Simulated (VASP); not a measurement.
# AcCl2 (R-3m) in VASP: a series of runs

AcCl2 is run at these levels: PBE; tasks: single point.

All numbers are computed with VASP 6.6.1; they aren't measurements. Logs are shortened: lines on timing, memory, paths and dates and some standing lists are left out, and cuts for length are marked.

**1. The cell of the first run**

The structure is trigonal, space group R-3m (No. 166). Conventional cell: a = 4.125 Å, b = 4.125 Å, c = 23.883 Å, α = 90.00°, β = 90.00°, γ = 120.00°. Ac (site symmetry -3m) has 6 Cl at 3.01 Å and 6 Ac at 4.12 Å within 4.2 Å. Cl (site symmetry 3m) has 3 Ac at 3.01 Å and 6 Cl at 4.12 Å within 4.2 Å.

**2. Single point, PBE**

Contents of INCAR:

```
  PREC = Accurate
  ENCUT = 520
  EDIFF = 1E-7
  ISMEAR = 0
  SIGMA = 0.05
  LREAL = F
  LASPH = T
  NELM = 100
  ALGO = Fast
  ISIF = 2
  LWAVE = F
  LCHARG = F
  GGA = PE
  NBANDS = 20
```

Contents of KPOINTS:

```
Automatic mesh
0
Gamma
  10 10 10
```

Contents of POSCAR:

```
AcCl2
1.0
    2.0622765800      1.1906559387      7.9611240160
   -2.0622765800      1.1906559387      7.9611240160
    0.0000000000     -2.3813118770      7.9611240160
Ac Cl
1 2
Direct
    0.0000000000      0.0000000000      0.0000000000
    0.2564572388      0.2564572388      0.2564572388
    0.7435427612      0.7435427612      0.7435427612
```

Potentials or basis: VASP PAW PBE potentials, release 64 (Ac, Cl).

Launch:

```sh
> cat potpaw_PBE.64/Ac/POTCAR potpaw_PBE.64/Cl/POTCAR > POTCAR
> mpirun -np 1 vasp_std > vasp.out
```

OUTCAR:

```text
PREC = Accurate
   ENCUT = 520
   EDIFF = 1E-7
   ISMEAR = 0
   LREAL = F
   LASPH = T
   NELM = 100
   ISIF = 2
   GGA = PE

 ion  position               nearest neighbor table
   1  0.000  0.000  0.000-   3 3.01   2 3.01   3 3.01   3 3.01   2 3.01   2 3.01
   2  0.256  0.256  0.256-   1 3.01   1 3.01   1 3.01
   3  0.744  0.744  0.744-   1 3.01   1 3.01   1 3.01

  LATTYP: Found a trigonal (rhomboedric) cell.
 ALAT       =     8.3096414998
 COS(alpha) =     0.8768145994

  Lattice vectors:

 A1 = (   2.0622765800,   1.1906559387,   7.9611240160)
 A2 = (  -2.0622765800,   1.1906559387,   7.9611240160)
 A3 = (   0.0000000000,  -2.3813118770,   7.9611240160)

Analysis of symmetry for initial positions (statically):
=====================================================================
 Subroutine PRICEL returns:
 Original cell was already a primitive cell.

 Routine SETGRP: Setting up the symmetry group for a
 trigonal (rhombohedral) supercell.

 Subroutine GETGRP returns: Found 12 space group operations
 (whereof 12 operations were pure point group operations)
 out of a pool of 12 trial point group operations.

The static configuration has the point symmetry D_3d.

Analysis of symmetry for dynamics (positions and initial velocities):
=====================================================================
 Subroutine PRICEL returns:
 Original cell was already a primitive cell.

 Routine SETGRP: Setting up the symmetry group for a
 trigonal (rhombohedral) supercell.

 Subroutine GETGRP returns: Found 12 space group operations
 (whereof 12 operations were pure point group operations)
 out of a pool of 12 trial point group operations.

The dynamic configuration has the point symmetry D_3d.

 Subroutine INISYM returns: Found 12 space group operations
 (whereof 12 operations are pure point group operations),
 and found     1 'primitive' translations

----------------------------------------------------------------------------------------

                                     Primitive cell

  volume of cell :     117.2894

  direct lattice vectors                    reciprocal lattice vectors
     2.062276580  1.190655939  7.961124016     0.242450506  0.139978865  0.041870134
    -2.062276580  1.190655939  7.961124016    -0.242450506  0.139978865  0.041870134
     0.000000000 -2.381311877  7.961124016     0.000000000 -0.279957730  0.041870135

  length of vectors
     8.309641500  8.309641500  8.309641500     0.283071437  0.283071437  0.283071437
[... 77 lines left out ...]
   ISPIN  =      1    spin polarized calculation?
   LNONCOLLINEAR =      F non collinear calculations
   LSORBIT =      F    spin-orbit coupling
   LASPH  =      T    aspherical Exc in radial PAW
   ENCUT  =  520.0 eV  38.22 Ry    6.18 a.u.  15.45 15.45 15.45*2*pi/ulx,y,z
   NELM   =    100;   NELMIN=  2; NELMDL= -5     # of ELM steps
   EDIFF  = 0.1E-06   stopping-criterion for ELM
   LREAL  =      F    real-space projection
   EDIFFG = 0.1E-05   stopping-criterion for IOM
   NSW    =      0    number of steps for IOM
   IBRION =     -1    ionic relax: 0-MD 1-quasi-New 2-CG
   NFREE  =      0    steps in history (QN), initial steepest desc. (CG)
   ISIF   =      2    stress and relaxation
   ISYM   =      2    0-nonsym 1-usesym 2-fastsym
   POTIM  = 0.5000    time-step for ionic-motion
   TEBEG  =    0.0;   TEEND  =   0.0 temperature during run
   PSTRESS=    0.0 pullay stress
   NELECT =      25.0000    total number of electrons
   NUPDOWN=      -1.0000    fix difference up-down
   EMIN   =  10.00;   EMAX   =-10.00  energy-range for DOS
   EFERMI =   0.00;   METHOD = LEGACY
   ISMEAR =     0;   SIGMA  =   0.05  broadening in eV -4-tet -1-fermi 0-gaus
   EFERMI_NEDOS =   21; number of points for ismear=-14 and -15
   IALGO  =     68    algorithm
   IMIX   =      4    mixing-type and parameters
     AMIX     =   0.40;   BMIX     =  1.00
     AMIX_MAG =   1.60;   BMIX_MAG =  1.00
  volume/ion in A,a.u.               =      39.10       263.84
  Fermi-wavevector in a.u.,A,eV,Ry     =   0.977917  1.847995 13.011540  0.956321
  Thomas-Fermi vector in A             =   2.108652
   LORBIT       =      0    0 simple, 1 ext, 2 COOP (PROOUT), +10 PAW based schemes
   GGA     = PE    functional components
   LHFCALC =     F    Hartree Fock is set to
   AEXX    =    0.0000 exact exchange contribution
   IVDW    =     0    specifies the selected vdW correction
   LEPSILON=     F    determine dielectric tensor
   LRPA    =     F    only Hartree local field effects (RPA)
 non-spin polarized calculation
 RMM-DIIS sequential band-by-band and
 Gauss-broadening in eV      SIGMA  =   0.05
  energy-cutoff  :      520.00
  volume of cell :      117.29
 maximum number of plane-waves:      3197
 NGX is ok and might be reduce to    64
   NGX = 31   NGY = 31   NGZ = 31

 number of electron      25.0000001 magnetization

 Free energy of the ion-electron system (eV)
  ---------------------------------------------------
  ext. energy  EPLUGINS =         0.00000000
  ---------------------------------------------------
  free energy    TOTEN  =       -13.59904256 eV

  energy without entropy =      -13.59261555  energy(sigma->0) =      -13.59582906

 E-fermi :   3.6660     XC(G=0):  -7.4481

 val. band max:        3.6623020865   @ k =  -0.1000   0.5000   0.1000
 cond. band min:       3.6662108505   @ k =  -0.4000   0.4000   0.3000
 fundamental gap:      0.0039087640
 Fermi energy:         3.6659604466

 k-point     1 :       0.0000    0.0000    0.0000
  band No.  band energies     occupation
      1     -32.8011      2.00000
      2     -14.3814      2.00000
      3     -13.5627      2.00000
      4     -12.2662      2.00000
      5     -12.2662      2.00000
      6     -11.4921      2.00000
[... 541 lines left out ...]
     19       7.5100      0.00000
     20       7.8553      0.00000

 [... further k-points ...]
[... 5 lines left out ...]
  --------------------------------------------------------------------------------------
  -------------------------------------------------------------------------------------
  Total       -0.1306984     -0.1306984     -0.1089752      0.0000000     -0.0000000      0.0000000
  in kB       -1.7853440     -1.7853440     -1.4886052      0.0000000     -0.0000000      0.0000000
  external PRESSURE =      -1.6864311 kB  Pullay stress =       0.0000000 kB

 VOLUME and BASIS-vectors are now :
 -----------------------------------------------------------------------------
  energy-cutoff  :      520.00
  volume of cell :      117.29
      direct lattice vectors                 reciprocal lattice vectors
     2.062276580  1.190655939  7.961124016     0.242450506  0.139978865  0.041870134
    -2.062276580  1.190655939  7.961124016    -0.242450506  0.139978865  0.041870134
     0.000000000 -2.381311877  7.961124016     0.000000000 -0.279957730  0.041870135

 POSITION                                       TOTAL-FORCE (eV/Angst)
 -----------------------------------------------------------------------------------
      0.00000      0.00000      0.00000         0.000000      0.000000      0.000000
      0.00000      0.00000      6.12506        -0.000000      0.000000      0.004954
      0.00000      0.00000     17.75831        -0.000000     -0.000000     -0.004954
 -----------------------------------------------------------------------------------
    total drift:                                0.000000      0.000000     -0.000000

  FREE ENERGIE OF THE ION-ELECTRON SYSTEM (eV)
  ---------------------------------------------------
  free  energy   TOTEN  =       -13.5990425613 eV

  energy  without entropy=      -13.5926155496  energy(sigma->0) =      -13.59582906
```

OSZICAR:

```text
N       E                     dE             d eps       ncg     rms          rms(c)
DAV:   1     0.254600680094E+03    0.25460E+03   -0.96230E+03  4640   0.105E+03
DAV:   2     0.142219437613E+02   -0.24038E+03   -0.23519E+03  6684   0.249E+02
DAV:   3    -0.123405027392E+02   -0.26562E+02   -0.26406E+02  5460   0.975E+01
[... 20 lines left out ...]
RMM:  24    -0.135990419473E+02   -0.38891E-06   -0.37243E-06  6153   0.606E-03    0.207E-03
RMM:  25    -0.135990421918E+02   -0.24457E-06   -0.25457E-06  5901   0.496E-03    0.201E-03
RMM:  26    -0.135990423532E+02   -0.16133E-06   -0.17114E-06  5667   0.432E-03    0.185E-03
RMM:  27    -0.135990424742E+02   -0.12109E-06   -0.12018E-06  5491   0.371E-03    0.193E-03
RMM:  28    -0.135990425613E+02   -0.87048E-07   -0.83215E-07  5109   0.312E-03
   1 F= -.13599043E+02 E0= -.13595829E+02  d E =-.642701E-02
```

stdout:

```text
POSCAR found type information on POSCAR AcCl
 POSCAR found :  2 types and       3 ions
[... 19 lines left out ...]
 num prob  num prob  num prob  num prob  num prob  num prob  num prob  num prob  num prob  num prob RMM:  26    -0.135990423532E+02   -0.16133E-06   -0.17114E-06  5667   0.432E-03    0.185E-03
 num prob  num prob  num prob WARNING in EDDRMM: call to ZHEGV failed, returncode =   6  3     15
 num prob WARNING in EDDRMM: call to ZHEGV failed, returncode =   6  3     11
 num prob  num prob  num prob  num prob  num prob  num prob  num prob  num prob  num prob  num prob  num prob  num prob  num prob  num prob  num prob RMM:  27    -0.135990424742E+02   -0.12109E-06   -0.12018E-06  5491   0.371E-03    0.193E-03
 num prob  num prob  num prob  num prob  num prob  num prob  num prob  num prob  num prob  num prob  num prob  num prob  num prob  num prob  num prob  num prob RMM:  28    -0.135990425613E+02   -0.87048E-07   -0.83215E-07  5109   0.312E-03
```

Wall time 33 min (1 thread of Intel Xeon Platinum 8488C (Sapphire Rapids), shared host); peak memory 0.79 GiB.

Results:

```yaml
Free_energy: -13.5990 eV
Pressure: -0.2 GPa
Largest_force: 0.005 eV/Å
Band_gap_on_the_k_mesh: zero (an odd number of electrons rules out a gap without spin polarisation)
```

Forces on the atoms (eV/Å):
```
Ac   0.000  0.000  0.000
Cl   0.000  0.000  0.005
Cl   0.000  0.000 -0.005
```

Levels at points of the mesh, in eV from the Fermi level:
| k point | band 9 | band 10 | band 11 | band 12 | band 13 | band 14 | band 15 | band 16 |
| --- | --- | --- | --- | --- | --- | --- | --- | --- |
| (0.00, 0.00, 0.00) | -5.49 | -5.18 | -4.95 | -4.95 | -0.12 | 1.14 | 1.25 | 1.25 |
| (0.50, 0.00, 0.00) | -5.59 | -5.38 | -4.98 | -4.96 | -0.63 | 2.44 | 3.10 | 3.27 |
| (0.50, 0.50, 0.00) | -5.57 | -5.34 | -5.05 | -4.98 | -0.69 | 2.36 | 3.24 | 3.27 |
| (0.50, 0.50, 0.50) | -5.48 | -5.37 | -4.95 | -4.95 | 0.17 | 1.27 | 1.27 | 1.30 |

Caveat: spin-orbit coupling is left out, which moves the levels of the heavy elements; an odd number of electrons without spin polarisation forces a metal; a magnetic or distorted state may lie lower.

[end of part 1 of 2]

The gap in the log of VASP goes by the Fermi energy; the results here count the filled bands.